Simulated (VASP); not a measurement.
# WS2 in VASP: notebook, part 3 of 3

VASP 6.6.1.

### 5 Relaxation of shape and atoms at fixed volume, PBEsol (volume scaled by 0.97)

Contents of INCAR:

```
SYSTEM = WS2
PREC     = Accurate       ! precision mode
ENCUT    = 600            ! plane-wave cutoff, eV
EDIFF    = 1E-7           ! SCF threshold, eV
ISMEAR   = 0              ! smearing method
SIGMA    = 0.02           ! smearing width, eV
LREAL    = .FALSE.        ! projectors in reciprocal space
LASPH    = .TRUE.         ! aspherical terms in the spheres
NELM     = 60             ! most SCF steps
ALGO     = Normal         ! electronic algorithm
ISIF     = 4              ! what is computed and relaxed
LWAVE    = .FALSE.        ! write WAVECAR
LCHARG   = .FALSE.        ! write CHGCAR
GGA      = PS             ! functional
IBRION   = 2              ! ionic algorithm
NSW      = 50             ! ionic steps
EDIFFG   = -0.01          ! ionic threshold
```

Contents of KPOINTS:

```
regular mesh
0
G
  12 12 2
  0 0 0
```

Contents of POSCAR:

```
WS2
1.0
    3.1139985304      0.0000000000      0.0000000000
   -1.5569992652      2.6968018347      0.0000000000
    0.0000000000      0.0000000000     16.7821625871
W S
1 2
Direct
    0.3333333333      0.6666666667      0.0000000000
    0.6666666667      0.3333333333      0.9075761481
    0.6666666667      0.3333333333      0.0924238519
```

Potentials or basis: VASP PAW PBE potentials, release 64 (W_sv, S).

Launch:

```bash
cat potpaw_PBE.64/W_sv/POTCAR potpaw_PBE.64/S/POTCAR > POTCAR
mpirun -np 1 vasp_std > vasp.out
```

OUTCAR:

```text
SYSTEM = WS2
   PREC = Accurate
   ENCUT = 600
   EDIFF = 1E-7
   ISMEAR = 0
   LREAL = .FALSE.
   LASPH = .TRUE.
   NELM = 60
   ISIF = 4
   GGA = PS
   IBRION = 2
   NSW = 50
   EDIFFG = -0.01

 ion  position               nearest neighbor table
   1  0.333  0.667  0.000-   2 2.37   3 2.37   2 2.37   3 2.37   2 2.37   3 2.37
   2  0.667  0.333  0.908-   1 2.37   1 2.37   1 2.37
   3  0.667  0.333  0.092-   1 2.37   1 2.37   1 2.37

  LATTYP: Found a hexagonal cell.
 ALAT       =     3.1139985304
 C/A-ratio  =     5.3892647743

  Lattice vectors:

 A1 = (   3.1139985304,   0.0000000000,   0.0000000000)
 A2 = (  -1.5569992652,   2.6968018347,   0.0000000000)
 A3 = (   0.0000000000,   0.0000000000,  16.7821625871)

Analysis of symmetry for initial positions (statically):
=====================================================================
 Subroutine PRICEL returns:
 Original cell was already a primitive cell.

[... 171 lines left out ...]
  free energy    TOTEN  =       -25.22170547 eV

  energy without entropy =      -25.22170547  energy(sigma->0) =      -25.22170547

------------------------ aborting loop because EDIFF is reached ----------------------------------------

  FORCE on cell =-STRESS in cart. coord.  units (eV):
  Direction    XX          YY          ZZ          XY          YZ          ZX
  --------------------------------------------------------------------------------------
  -------------------------------------------------------------------------------------
  Total        1.7776689      1.7776689      1.8821386      0.0000000      0.0000000     -0.0000000
  in kB       20.2090592     20.2090592     21.3967013      0.0000000      0.0000000     -0.0000000
  external PRESSURE =      20.6049399 kB  Pullay stress =       0.0000000 kB
[... 246 lines left out ...]
--------------------------------------- Ionic step        8  -------------------------------------------

 number of electron      26.0000000 magnetization

 Free energy of the ion-electron system (eV)
  ---------------------------------------------------
  ext. energy  EPLUGINS =         0.00000000
  ---------------------------------------------------
  free energy    TOTEN  =       -25.25005789 eV

  energy without entropy =      -25.25005789  energy(sigma->0) =      -25.25005789

 E-fermi :  -0.8194     XC(G=0):  -4.7449

 val. band max:       -1.0055973306   @ k =   0.3333   0.3333   0.5000
 cond. band min:       0.9304643843   @ k =   0.3333   0.3333   0.5000
 fundamental gap:      1.9360617149
 Fermi energy:        -0.8193661641

 k-point     1 :       0.0000    0.0000    0.0000
  band No.  band energies     occupation
      1     -74.9144      2.00000
      2     -39.1910      2.00000
      3     -38.9981      2.00000
      4     -38.9981      2.00000
      5     -15.8886      2.00000
      6     -14.1985      2.00000
[... 457 lines left out ...]
      4     -39.0650      2.00000
      5     -14.3251      2.00000
      6     -13.6343      2.00000
[... 9 lines left out ...]
     16       2.7152      0.00000
     17       3.6010      0.00000

 [... further k-points ...]
[... 5 lines left out ...]
  --------------------------------------------------------------------------------------
  -------------------------------------------------------------------------------------
  Total       -0.0218315     -0.0218315     -0.0073745      0.0000000     -0.0000000     -0.0000000
  in kB       -0.2481872     -0.2481872     -0.0838355      0.0000000     -0.0000000     -0.0000000
  external PRESSURE =      -0.1934033 kB  Pullay stress =       0.0000000 kB
[... 18 lines left out ...]
  FREE ENERGIE OF THE ION-ELECTRON SYSTEM (eV)
  ---------------------------------------------------
  free  energy   TOTEN  =       -25.2500578863 eV

  energy  without entropy=      -25.2500578863  energy(sigma->0) =      -25.25005789

 reached required accuracy - stopping structural energy minimisation
```

Run time: 12 min. Hardware: 1 thread of AMD EPYC 9R45 (Zen 5), shared host; peak memory 0.36 GiB.

Results:

```
Free energy               : -25.2501 eV
Energy gained by relaxing : 9.5 meV/atom
Ionic steps               : 8
Band gap on the k mesh    : 1.94 eV, direct
```

Step by step:
```csv
step,energy change (eV),largest force (eV/Å),pressure (GPa),volume (Å³)
1,0.0000,0.6099,2.06,140.93
2,-0.0159,0.0401,0.76,140.93
3,-0.0161,0.0208,0.88,140.93
4,-0.0253,0.0194,0.45,140.93
5,-0.0283,0.0191,0.04,140.93
6,-0.0283,0.0191,0.02,140.93
7,-0.0283,0.0166,-0.05,140.93
8,-0.0284,0.0007,-0.02,140.93
```

Final structure:
```
W S
1.0
     3.14734    0.00000    0.00000
    -1.57367    2.72568    0.00000
     0.00000    0.00000   16.42845
W S
1 2
Direct
  0.33333 0.66667 0.00000
  0.66667 0.33333 0.90460
  0.66667 0.33333 0.09540
```

Levels at points of the mesh, in eV from the valence-band top:
```
           k point  band 11  band 12  band 13  band 14  band 15  band 16
(0.00, 0.00, 0.00)    -1.57    -1.57    -0.13     2.99     2.99     3.16
(0.50, 0.00, 0.00)    -2.19    -1.19    -0.96     3.00     3.42     4.09
(0.00, 0.00, 0.50)    -1.57    -1.57    -0.13     2.99     2.99     3.16
(0.50, 0.00, 0.50)    -2.19    -1.19    -0.96     3.00     3.42     4.09
```

Caveat: the cell differs from its parent crystal (volume scaled by 0.97); the PAW data sets were made with another functional, which shifts forces and pressure a little; spin-orbit coupling is left out, which moves the levels of the heavy elements.

### 6 Single point, PBEsol+U

This run uses another cell than the first one, of 46.25 Å³/atom, 0.927 times its volume.

Contents of INCAR:

```
PREC = Accurate
ENCUT = 520
EDIFF = 1E-6
ISMEAR = 0
SIGMA = 0.02
LREAL = False
LASPH = True
NELM = 150
ALGO = Normal
ISIF = 2
LWAVE = False
LCHARG = True
LMAXMIX = 4
LDAU = True
LDAUTYPE = 2
LDAUL = 2 -1
LDAUU = 3 0
LDAUJ = 0 0
LDAUPRINT = 1
GGA = PS
LELF = True
LVHAR = True
NBANDS = 20
```

Contents of KPOINTS:

```
Automatic mesh
0
Gamma
  12 12 2
```

Contents of POSCAR:

```
WS2
1.0
    3.1457762274      0.0000000000      0.0000000000
   -1.5728881137      2.7243221276      0.0000000000
    0.0000000000      0.0000000000     16.1905171140
W S
1 2
Direct
    0.3333333333      0.6666666667      0.0000000000
    0.6666666667      0.3333333333      0.9032311916
    0.6666666667      0.3333333333      0.0967688084
```

Potentials or basis: VASP PAW PBE potentials, release 64 (W_sv, S).

Launch:

```bash
cat potpaw_PBE.64/W_sv/POTCAR potpaw_PBE.64/S/POTCAR > POTCAR
mpirun -np 1 vasp_std > vasp.out
```

Wall time 2.9 min (1 thread of Intel Xeon Platinum 8259CL at 2.50GHz (Skylake/Cascade Lake), shared host); peak memory 0.29 GiB.

It converged, with:

```yaml
Free_energy: -21.8692 eV
Largest_force: 0.309 eV/Å
Band_gap_on_the_k_mesh: 1.89 eV, direct
```

Forces on the atoms (eV/Å):
```
W    0.000  0.000  0.000
S    0.000  0.000 -0.309
S    0.000  0.000  0.309
```

Levels at points of the mesh, in eV from the valence-band top:
| k point | band 9 | band 10 | band 11 | band 12 | band 13 | band 14 | band 15 | band 16 | band 17 | band 18 |
| --- | --- | --- | --- | --- | --- | --- | --- | --- | --- | --- |
| (0.00, 0.00, 0.00) | -2.86 | -2.28 | -1.55 | -1.55 | -0.15 | 2.99 | 2.99 | 3.14 | 3.14 | 4.98 |
| (0.50, 0.00, 0.00) | -4.57 | -3.43 | -2.23 | -1.27 | -1.05 | 3.07 | 3.43 | 4.06 | 4.89 | 5.04 |
| (0.00, 0.00, 0.50) | -2.86 | -2.28 | -1.55 | -1.55 | -0.15 | 2.99 | 2.99 | 3.14 | 3.14 | 5.06 |
| (0.50, 0.00, 0.50) | -4.57 | -3.43 | -2.23 | -1.27 | -1.05 | 3.07 | 3.43 | 4.06 | 4.89 | 5.04 |

Eigenvalues of the final occupation matrices:
| site | spin | trace | eigenvalues |
| --- | --- | --- | --- |
| site 1 d | 1 | 1.70 | 0.33 0.33 0.34 0.34 0.36 |
| site 1 d | 2 | 1.70 | 0.33 0.33 0.34 0.34 0.36 |

Caveat: the PAW data sets were made with another functional, which shifts forces and pressure a little; spin-orbit coupling is left out, which moves the levels of the heavy elements.

### 7 Overview

| task | level | U | cell | cutoff (eV) | gap on the mesh (eV) | relaxed volume (Å³/atom) | largest force (eV/Å) |
| --- | --- | --- | --- | --- | --- | --- | --- |
| single point | PBEsol | - | a = 3.147, b = 3.147, c = 17.449 Å, angles 90.0, 90.0, 120.0°, 3 atoms | 520 | 1.94 | - | 0.02 |
| single point | PBEsol | - | a = 3.147, b = 3.147, c = 17.957 Å, angles 90.0, 90.0, 120.0°, 3 atoms | 520 | 1.94 | - | 0.02 |
| relaxation of shape and atoms at fixed volume | PBEsol | - | relaxed from a = 3.114, b = 3.114, c = 16.259 Å, angles 90.0, 90.0, 120.0°, 3 atoms | 600 | 1.95 | 45.53 | - |
| relaxation of shape and atoms at fixed volume | PBEsol | - | relaxed from a = 3.114, b = 3.114, c = 16.782 Å, angles 90.0, 90.0, 120.0°, 3 atoms | 600 | 1.94 | 46.98 | - |
| single point | PBEsol+U | W d U = 3.0 eV | a = 3.146, b = 3.146, c = 16.191 Å, angles 90.0, 90.0, 120.0°, 3 atoms | 520 | 1.89 | - | 0.31 |

Alike in all rows: potentials or basis VASP PAW PBE potentials, release 64 (W_sv, S); no spin polarisation; k mesh 12 × 12 × 2; smearing gaussian 0.02 eV.

Caveats: the PAW data sets were made with another functional, which shifts forces and pressure a little; spin-orbit coupling is left out, which moves the levels of the heavy elements.

Total energies depend on the potentials used, so only differences within one code and one set of settings carry meaning.
